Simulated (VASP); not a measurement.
# ZnS in VASP: notebook

ZnS is run at these levels: LDA; tasks: single point, relaxation of the atoms.

Program: VASP 6.6.1. These are calculated values, not measurements. Logs are shortened: lines on timing, memory, paths and dates and some standing lists are left out, and cuts for length are marked.

**1. The cell of the first run**

It takes space group R3m (No. 160, trigonal). Conventional cell: a = 3.746 Å, b = 3.746 Å, c = 9.175 Å, α = 90.00°, β = 90.00°, γ = 120.00°. Within 3.0 Å of Zn (site symmetry 3m) lie 4 S at 2.28 to 2.30 Å. Within 3.0 Å of S (site symmetry 3m) lie 4 Zn at 2.28 to 2.30 Å.

**2. Single point, LDA (atom 1 moved by [0.01, 0.01, 0.01] A)**

The input, INCAR:

```
PREC = Accurate
ENCUT = 500
EDIFF = 1E-6
ISMEAR = 0
SIGMA = 0.01
LREAL = False
LASPH = True
NELM = 120
ALGO = Normal
ISIF = 2
LWAVE = False
LCHARG = False
NBANDS = 16
GGA_COMPAT = False
```

The input, KPOINTS:

```
Automatic mesh
0
Gamma
  8 8 8
```

The input, POSCAR:

```
ZnS
1.0
    0.0000000000      2.6484691264      2.6484691264
    2.6484691264      0.0000000000      2.6484691264
    2.6484691264      2.6484691264      0.0000000000
Zn S
1 1
Direct
    0.7518878831      0.7518878831      0.7518878831
    0.0000000000      0.0000000000      0.0000000000
```

Potentials or basis: VASP PAW LDA potentials, release 64 (Zn, S).

Launch:

```bash
$ cat potpaw_LDA.64/Zn/POTCAR potpaw_LDA.64/S/POTCAR > POTCAR
$ mpirun -np 1 vasp_std > vasp.out
```

OUTCAR:

```text
PREC = Accurate
   ENCUT = 500
   EDIFF = 1E-6
   ISMEAR = 0
   LREAL = False
   LASPH = True
   NELM = 120
   ISIF = 2

 ion  position               nearest neighbor table
   1  0.752  0.752  0.752-   2 2.28   2 2.30   2 2.30   2 2.30
   2  0.000  0.000  0.000-   1 2.28   1 2.30   1 2.30   1 2.30

  LATTYP: Found a face centered cubic cell.
 ALAT       =     5.2969382528

  Lattice vectors:

 A1 = (   0.0000000000,   2.6484691264,   2.6484691264)
 A2 = (   2.6484691264,   0.0000000000,   2.6484691264)
 A3 = (   2.6484691264,   2.6484691264,   0.0000000000)

Analysis of symmetry for initial positions (statically):
=====================================================================
 Subroutine PRICEL returns:
 Original cell was already a primitive cell.

 Routine SETGRP: Setting up the symmetry group for a
 face centered cubic supercell.

 Subroutine GETGRP returns: Found  6 space group operations
 (whereof  6 operations were pure point group operations)
 out of a pool of 48 trial point group operations.

The static configuration has the point symmetry C_3v.

Analysis of symmetry for dynamics (positions and initial velocities):
=====================================================================
 Subroutine PRICEL returns:
 Original cell was already a primitive cell.

 Routine SETGRP: Setting up the symmetry group for a
 face centered cubic supercell.

 Subroutine GETGRP returns: Found  6 space group operations
 (whereof  6 operations were pure point group operations)
 out of a pool of 48 trial point group operations.

The dynamic configuration has the point symmetry C_3v.

 Subroutine INISYM returns: Found  6 space group operations
 (whereof  6 operations are pure point group operations),
 and found     1 'primitive' translations

----------------------------------------------------------------------------------------

                                     Primitive cell

  volume of cell :      37.1548

  direct lattice vectors                    reciprocal lattice vectors
     0.000000000  2.648469126  2.648469126    -0.188788306  0.188788306  0.188788306
     2.648469126  0.000000000  2.648469126     0.188788306 -0.188788306  0.188788306
     2.648469126  2.648469126  0.000000000     0.188788306  0.188788306 -0.188788306

  length of vectors
     3.745500958  3.745500958  3.745500958     0.326990938  0.326990938  0.326990938

  position of ions in fractional coordinates (direct lattice)
     0.751887883  0.751887883  0.751887883
     0.000000000  0.000000000  0.000000000

  ion indices of the primitive-cell ions
   primitive index   ion index
                 1           1
                 2           2

----------------------------------------------------------------------------------------

 KPOINTS: Automatic mesh

Automatic generation of k-mesh.
 Grid dimensions read from file:
 generate k-points for:    8    8    8

 Generating k-lattice:

  Cartesian coordinates                     Fractional coordinates (reciprocal lattice)
    -0.023598538  0.023598538  0.023598538     0.125000000  0.000000000  0.000000000
     0.023598538 -0.023598538  0.023598538     0.000000000  0.125000000  0.000000000
     0.023598538  0.023598538 -0.023598538     0.000000000  0.000000000  0.125000000

  Length of vectors
     0.040873867  0.040873867  0.040873867

  Shift w.r.t. Gamma in fractional coordinates (k-lattice)
     0.000000000  0.000000000  0.000000000

 Subroutine IBZKPT returns following result:
 ===========================================

 Found     65 irreducible k-points:

 Following reciprocal coordinates:
            Coordinates               Weight
  0.000000  0.000000  0.000000      1.000000
  0.125000  0.000000  0.000000      6.000000
  0.125000  0.125000  0.125000      2.000000
  0.250000  0.000000  0.000000      6.000000
  0.250000  0.250000  0.250000      2.000000
  0.375000  0.000000  0.000000      6.000000
[... 16 lines left out ...]
 -0.250000  0.125000  0.000000     12.000000
  0.125000  0.125000  0.375000      6.000000
 [... further k-points ...]
   k-points           NKPTS =     65   k-points in BZ     NKDIM =     65   number of bands    NBANDS=     16
   number of dos      NEDOS =    301   number of ions     NIONS =      2
   total plane-waves  NPLWV =  21952
   dimension x,y,z NGX =    28 NGY =   28 NGZ =   28
   dimension x,y,z NGXF=    56 NGYF=   56 NGZF=   56
   ions per type =               1   1
   NGX,Y,Z   is equivalent  to a cutoff of  12.43, 12.43, 12.43 a.u.
   NGXF,Y,Z  is equivalent  to a cutoff of  24.86, 24.86, 24.86 a.u.
 SYSTEM =  unknown system
   PREC   = accura    normal or accurate (medium, high low for compatibility)
   ISTART =      0    job   : 0-new  1-cont  2-samecut
   ICHARG =      2    charge: 1-file 2-atom 10-const
   ISPIN  =      1    spin polarized calculation?
   LNONCOLLINEAR =      F non collinear calculations
   LSORBIT =      F    spin-orbit coupling
   LASPH  =      T    aspherical Exc in radial PAW
   ENCUT  =  500.0 eV  36.75 Ry    6.06 a.u.   6.83  6.83  6.83*2*pi/ulx,y,z
   NELM   =    120;   NELMIN=  2; NELMDL= -5     # of ELM steps
   EDIFF  = 0.1E-05   stopping-criterion for ELM
   LREAL  =      F    real-space projection
   EDIFFG = 0.1E-04   stopping-criterion for IOM
   NSW    =      0    number of steps for IOM
   IBRION =     -1    ionic relax: 0-MD 1-quasi-New 2-CG
   NFREE  =      0    steps in history (QN), initial steepest desc. (CG)
   ISIF   =      2    stress and relaxation
   ISYM   =      2    0-nonsym 1-usesym 2-fastsym
   POTIM  = 0.5000    time-step for ionic-motion
   TEBEG  =    0.0;   TEEND  =   0.0 temperature during run
   PSTRESS=    0.0 pullay stress
   NELECT =      18.0000    total number of electrons
   NUPDOWN=      -1.0000    fix difference up-down
   EMIN   =  10.00;   EMAX   =-10.00  energy-range for DOS
   EFERMI =   0.00;   METHOD = LEGACY
   ISMEAR =     0;   SIGMA  =   0.01  broadening in eV -4-tet -1-fermi 0-gaus
   EFERMI_NEDOS =   21; number of points for ismear=-14 and -15
   IALGO  =     38    algorithm
   IMIX   =      4    mixing-type and parameters
     AMIX     =   0.40;   BMIX     =  1.00
     AMIX_MAG =   1.60;   BMIX_MAG =  1.00
  volume/ion in A,a.u.               =      18.58       125.37
  Fermi-wavevector in a.u.,A,eV,Ry     =   1.285762  2.429739 22.492950  1.653185
  Thomas-Fermi vector in A             =   2.417877
   LORBIT       =      0    0 simple, 1 ext, 2 COOP (PROOUT), +10 PAW based schemes
   GGA     = CA    functional components
   LHFCALC =     F    Hartree Fock is set to
   AEXX    =    0.0000 exact exchange contribution
   IVDW    =     0    specifies the selected vdW correction
   LEPSILON=     F    determine dielectric tensor
   LRPA    =     F    only Hartree local field effects (RPA)
 non-spin polarized calculation
 Gauss-broadening in eV      SIGMA  =   0.01
  energy-cutoff  :      500.00
  volume of cell :       37.15
 maximum number of plane-waves:       960
   NGX = 13   NGY = 13   NGZ = 13

 number of electron      18.0000005 magnetization

 Free energy of the ion-electron system (eV)
  ---------------------------------------------------
  ext. energy  EPLUGINS =         0.00000000
  ---------------------------------------------------
  free energy    TOTEN  =        -8.20633920 eV

  energy without entropy =       -8.20633920  energy(sigma->0) =       -8.20633920

 E-fermi :   2.6247     XC(G=0): -10.3160

 val. band max:        2.5220327023   @ k =   0.0000   0.0000   0.0000
 cond. band min:       4.6727647506   @ k =   0.0000   0.0000   0.0000
 fundamental gap:      2.1507320483
 Fermi energy:         2.6246528866

 k-point     1 :       0.0000    0.0000    0.0000
  band No.  band energies     occupation
      1     -11.0344      2.00000
      2      -4.2610      2.00000
      3      -4.2358      2.00000
      4      -4.2358      2.00000
      5      -3.6911      2.00000
      6      -3.6911      2.00000
[... 8 lines left out ...]
     15      14.3385      0.00000
     16      14.3709      0.00000

 k-point     2 :       0.1250    0.0000    0.0000
  band No.  band energies     occupation
      1     -10.9026      2.00000
      2      -4.2474      2.00000
      3      -4.2290      2.00000
      4      -4.2136      2.00000
      5      -3.6933      2.00000
      6      -3.6929      2.00000
[... 8 lines left out ...]
     15      13.6744      0.00000
     16      15.1563      0.00000

 k-point     3 :       0.1250    0.1250    0.1250
  band No.  band energies     occupation
      1     -10.9016      2.00000
      2      -4.2653      2.00000
      3      -4.2112      2.00000
      4      -4.2112      2.00000
      5      -3.6937      2.00000
      6      -3.6937      2.00000
[... 8 lines left out ...]
     15      13.6612      0.00000
     16      15.1465      0.00000

 k-point     4 :       0.2500    0.0000    0.0000
  band No.  band energies     occupation
      1     -10.5555      2.00000
      2      -4.2079      2.00000
      3      -4.1783      2.00000
      4      -4.1661      2.00000
      5      -3.6903      2.00000
      6      -3.6884      2.00000
[... 8 lines left out ...]
     15      13.4727      0.00000
     16      14.5845      0.00000
[... 324 lines left out ...]
 k-point    22 :      -0.3750    0.5000   -0.3750
  band No.  band energies     occupation
      1      -9.9774      2.00000
      2      -4.1035      2.00000
      3      -4.0810      2.00000
      4      -3.8587      2.00000
      5      -3.6834      2.00000
      6      -3.6227      2.00000
[... 8 lines left out ...]
     15      15.0911      0.00000
     16      16.5552      0.00000

 k-point    23 :      -0.2500    0.1250    0.0000
  band No.  band energies     occupation
      1     -10.3274      2.00000
      2      -4.1658      2.00000
      3      -4.1424      2.00000
      4      -4.1211      2.00000
      5      -3.7099      2.00000
      6      -3.6538      2.00000
[... 8 lines left out ...]
     15      14.9478      0.00000
     16      15.8629      0.00000

 k-point    24 :       0.1250    0.1250    0.3750
  band No.  band energies     occupation
      1     -10.3253      2.00000
      2      -4.1763      2.00000
      3      -4.1315      2.00000
      4      -4.1142      2.00000
      5      -3.7091      2.00000
      6      -3.6586      2.00000
[... 8 lines left out ...]
     15      14.9185      0.00000
     16      15.8562      0.00000

 [... further k-points ...]

------------------------ aborting loop because EDIFF is reached ----------------------------------------

  FORCE on cell =-STRESS in cart. coord.  units (eV):
  Direction    XX          YY          ZZ          XY          YZ          ZX
  --------------------------------------------------------------------------------------
  -------------------------------------------------------------------------------------
  Total        0.0524011      0.0524011      0.0524011      0.0705072      0.0705072      0.0705072
  in kB        2.2596262      2.2596262      2.2596262      3.0403898      3.0403898      3.0403898
  external PRESSURE =       2.2596262 kB  Pullay stress =       0.0000000 kB

 VOLUME and BASIS-vectors are now :
 -----------------------------------------------------------------------------
  energy-cutoff  :      500.00
  volume of cell :       37.15
      direct lattice vectors                 reciprocal lattice vectors
     0.000000000  2.648469126  2.648469126    -0.188788306  0.188788306  0.188788306
     2.648469126  0.000000000  2.648469126     0.188788306 -0.188788306  0.188788306
     2.648469126  2.648469126  0.000000000     0.188788306  0.188788306 -0.188788306

 POSITION                                       TOTAL-FORCE (eV/Angst)
 -----------------------------------------------------------------------------------
      3.98270      3.98270      3.98270        -0.070685     -0.070685     -0.070685
      0.00000      0.00000      0.00000         0.070685      0.070685      0.070685
 -----------------------------------------------------------------------------------
    total drift:                               -0.000665     -0.000665     -0.000664

  FREE ENERGIE OF THE ION-ELECTRON SYSTEM (eV)
  ---------------------------------------------------
  free  energy   TOTEN  =        -8.2063392033 eV

  energy  without entropy=       -8.2063392033  energy(sigma->0) =       -8.20633920
```

Run time: 24 s. Hardware: 1 thread of Intel Xeon 8481C, shared host; peak memory 0.16 GiB.

Results:

```yaml
Free_energy: -8.2063 eV
Pressure: 0.2 GPa
Largest_force: 0.122 eV/Å
Band_gap_on_the_k_mesh: 2.15 eV
```

Forces on the atoms (eV/Å):
```
Zn  -0.071 -0.071 -0.071
S    0.071  0.071  0.071
```

Stress tensor (GPa, compression positive):
```
0.23 0.30 0.30
0.30 0.23 0.30
0.30 0.30 0.23
```

Caveat: the cell differs from its parent crystal (atom 1 moved by [0.01, 0.01, 0.01] A).

[end of part 1 of 2]
